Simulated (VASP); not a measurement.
# Si8O15F (a cell with a defect) in VASP: a series of runs, part 2 of 2

VASP 6.6.1.

## Step 4: Single point, PBE

Contents of INCAR:

```
SYSTEM = Si8O15F
PREC = Accurate
ENCUT = 520
EDIFF = 1E-6
ISMEAR = 0
SIGMA = 0.01
LREAL = .FALSE.
LASPH = .TRUE.
NELM = 120
ALGO = Normal
ISIF = 2
LWAVE = .FALSE.
LCHARG = .FALSE.
GGA = PE
NBANDS = 82
NELECT = 130.0
GGA_COMPAT = .FALSE.
```

Contents of KPOINTS:

```
Automatic mesh
0
Gamma
  1 1 1
  0.25 0.25 0.25
```

Contents of POSCAR:

```
Si8O15F
1.0
    0.0000000000      5.0813926900      7.0944098900
    5.0813926900      0.0000000000      7.0944098900
    5.0813926900      5.0813926900      0.0000000000
Si O F
8 15 1
Direct
    0.2241263342      0.2677908458      0.4714218186
    0.7574669456      0.7438708337      0.9379416196
    0.0680102716      0.6615023360      0.1567334942
    0.5937393573      0.1541564415      0.6207174179
    0.4052458889      0.8866675614      0.3263338903
    0.9196533446      0.3093498278      0.8908898656
    0.0058325686      0.0041909300      0.2970560232
    0.4931216160      0.4788956966      0.8091548295
    0.0988343159      0.2049911261      0.6904528907
    0.5396413362      0.8053582312      0.1081824661
    0.5068103431      0.2733464307      0.8002609592
    0.9881056544      0.8582436807      0.2361734667
    0.4114061986      0.2461737341      0.5064201721
    0.9051354441      0.7440742140      1.0212853334
    0.2096020460      0.8714468657      0.4023973141
    0.7127536251      0.3329180897      0.9203867942
    0.0413141245      0.1519543907      0.0850916327
    0.3115809011      0.1252444171      0.3105880484
    0.8791957456      0.5237236748      0.8793480780
    0.3062420056      0.5422939154      1.0358592834
    0.7877861757      0.1543216836      0.4452732150
    0.0481289735      0.5048718019      0.3735450543
    0.6958838309      0.9080385939      0.7209210853
    0.5763020626      0.7577669347      0.4639997348
```

Potentials or basis: VASP PAW PBE potentials, release 64 (Si, O, F).

Command:

```console
> cat potpaw_PBE.64/Si/POTCAR potpaw_PBE.64/O/POTCAR potpaw_PBE.64/F/POTCAR > POTCAR
> mpirun -np 1 vasp_std > vasp.out
```

OUTCAR:

```text
SYSTEM = Si8O15F
   PREC = Accurate
   ENCUT = 520
   EDIFF = 1E-6
   ISMEAR = 0
   LREAL = .FALSE.
   LASPH = .TRUE.
   NELM = 120
   ISIF = 2
   GGA = PE
   NELECT = 130.0

 ion  position               nearest neighbor table
   1  0.224  0.268  0.471-  22 1.62   9 1.62  13 1.63  18 1.63   3 2.95   5 3.03   6 3.05
   2  0.757  0.744  0.938-  19 1.61  23 1.61  14 1.63  10 1.64   4 3.04   5 3.09
   3  0.068  0.662  0.157-  20 1.60  12 1.63  22 1.63  14 1.64   1 2.95
   4  0.594  0.154  0.621-  11 1.61  23 1.63  13 1.64  21 1.64   2 3.04   7 3.07   8 3.09
   5  0.405  0.887  0.326-  24 1.60  10 1.62  18 1.63  15 1.64   7 2.99   1 3.03   2 3.09
   6  0.920  0.309  0.891-  16 1.61  19 1.63  17 1.64   9 1.64   7 2.99   1 3.05
   7  0.006  0.004  0.297-  17 1.61  12 1.62  21 1.63  15 1.66   6 2.99   5 2.99   4 3.07
   8  0.493  0.479  0.809-  20 1.73  11 1.74  16 1.77   4 3.09
   9  0.099  0.205  0.690-   1 1.62   6 1.64
  10  0.540  0.805  0.108-   5 1.62   2 1.64
  11  0.507  0.273  0.800-   4 1.61   8 1.74
  12  0.988  0.858  0.236-   7 1.62   3 1.63
  13  0.411  0.246  0.506-   1 1.63   4 1.64
  14  0.905  0.744  0.021-   2 1.63   3 1.64
  15  0.210  0.871  0.402-   5 1.64   7 1.66
  16  0.713  0.333  0.920-   6 1.61   8 1.77
  17  0.041  0.152  0.085-   7 1.61   6 1.64
  18  0.312  0.125  0.311-   5 1.63   1 1.63
  19  0.879  0.524  0.879-   2 1.61   6 1.63
[... 227 lines left out ...]
      5     -18.7263      2.00000
      6     -18.5960      2.00000
[... 309 lines left out ...]
     76       9.0307      0.00000
     77       9.2168      0.00000
 [bands above 77 left out]

------------------------ aborting loop because EDIFF is reached ----------------------------------------

  FORCE on cell =-STRESS in cart. coord.  units (eV):
  Direction    XX          YY          ZZ          XY          YZ          ZX
  --------------------------------------------------------------------------------------
  -------------------------------------------------------------------------------------
  Total        7.7206111      8.2071050     12.4729836     -0.5951114    -10.0988764      0.2620270
  in kB       33.7637339     35.8912666     54.5467831     -2.6025377    -44.1643505      1.1458952
  external PRESSURE =      41.4005945 kB  Pullay stress =       0.0000000 kB

 VOLUME and BASIS-vectors are now :
 -----------------------------------------------------------------------------
  energy-cutoff  :      520.00
  volume of cell :      366.36
      direct lattice vectors                 reciprocal lattice vectors
     0.000000000  5.081392690  7.094409890    -0.098398221  0.098398221  0.070478025
     5.081392690  0.000000000  7.094409890     0.098398221 -0.098398221  0.070478025
     5.081392690  5.081392690  0.000000000     0.098398221  0.098398221 -0.070478025

 POSITION                                       TOTAL-FORCE (eV/Angst)
 -----------------------------------------------------------------------------------
      3.75623      3.53435      3.48986         0.012702     -0.004195      0.033270
      8.54595      8.61504     10.65111        -0.054222     -0.001440     -0.005955
      4.15778      1.14201      5.17546         0.025684     -0.039237     -0.002613
      3.93744      6.17113      5.30588         0.005775     -0.041717     -0.012517
      6.16374      3.71744      9.16536        -0.021656     -0.185848     -0.042351
      6.09889      9.20008      8.71905         0.008827      0.008079      0.020203
[... 16 lines left out ...]
      8.27738      7.19934     11.37888         0.005817     -0.003160      0.021349
      6.20828      5.28618      9.46443        -0.000461      0.201205      0.018722
 -----------------------------------------------------------------------------------
    total drift:                                0.000316     -0.001069     -0.000479

  FREE ENERGIE OF THE ION-ELECTRON SYSTEM (eV)
  ---------------------------------------------------
  free  energy   TOTEN  =      -180.5005521010 eV

  energy  without entropy=     -180.5005521010  energy(sigma->0) =     -180.50055210
```

OSZICAR:

```text
N       E                     dE             d eps       ncg     rms          rms(c)
DAV:   1     0.904670107217E+03    0.90467E+03   -0.66545E+04   664   0.143E+03
DAV:   2    -0.126700417189E+03   -0.10314E+04   -0.10075E+04   826   0.332E+02
DAV:   3    -0.204795793122E+03   -0.78095E+02   -0.77765E+02   768   0.994E+01
DAV:   4    -0.206066720231E+03   -0.12709E+01   -0.12669E+01   808   0.136E+01
DAV:   5    -0.206094703998E+03   -0.27984E-01   -0.27955E-01   792   0.194E+00    0.396E+01
DAV:   6    -0.180450370183E+03    0.25644E+02   -0.11082E+02   752   0.355E+01    0.185E+01
DAV:   7    -0.180512128975E+03   -0.61759E-01   -0.33510E+00   840   0.610E+00    0.708E+00
DAV:   8    -0.180470463303E+03    0.41666E-01   -0.25552E-01   768   0.230E+00    0.276E+00
DAV:   9    -0.180490654293E+03   -0.20191E-01   -0.76525E-02   800   0.143E+00    0.457E-01
DAV:  10    -0.180497841560E+03   -0.71873E-02   -0.15631E-02   736   0.515E-01    0.332E-01
DAV:  11    -0.180499857131E+03   -0.20156E-02   -0.44971E-03   792   0.341E-01    0.132E-01
DAV:  12    -0.180500416190E+03   -0.55906E-03   -0.91080E-04   768   0.144E-01    0.368E-02
DAV:  13    -0.180500530833E+03   -0.11464E-03   -0.27701E-04   824   0.729E-02    0.208E-02
DAV:  14    -0.180500546532E+03   -0.15699E-04   -0.28048E-05   768   0.257E-02    0.124E-02
DAV:  15    -0.180500550881E+03   -0.43488E-05   -0.85176E-06   768   0.141E-02    0.665E-03
DAV:  16    -0.180500552076E+03   -0.11958E-05   -0.15924E-06   512   0.561E-03    0.153E-03
DAV:  17    -0.180500552101E+03   -0.24609E-07   -0.33763E-07   504   0.324E-03
   1 F= -.18050055E+03 E0= -.18050055E+03  d E =-.775470E-32
```

It took 4.7 min on 1 thread of Intel Xeon 8481C, shared host; peak memory 0.62 GiB.

What came out:

```
Free energy   : -180.5006 eV
Largest force : 0.202 eV/Å
```

Forces in eV/Å, atoms in the order of the input:
```
Si   0.013 -0.004  0.033
Si  -0.054 -0.001 -0.006
Si   0.026 -0.039 -0.003
Si   0.006 -0.042 -0.013
Si  -0.022 -0.186 -0.042
Si   0.009  0.008  0.020
Si   0.001  0.011 -0.015
Si   0.026  0.004  0.008
O    0.020  0.014 -0.006
O   -0.004  0.008  0.016
O   -0.002 -0.006 -0.001
O    0.005  0.010  0.011
O   -0.003 -0.001 -0.003
O   -0.001  0.009 -0.014
O    0.016 -0.014 -0.013
O    0.015 -0.013 -0.008
O   -0.002 -0.004  0.003
O   -0.012  0.013 -0.011
O    0.008  0.004 -0.007
O   -0.019  0.018  0.012
O   -0.019  0.005 -0.005
O   -0.013  0.007  0.004
O    0.006 -0.003  0.021
F    0.000  0.201  0.019
```

Caveat: the cell carries a net charge on a neutralising background, which shifts energy and pressure; the cell is charged against a uniform background, so pressure and absolute levels hang on convention.
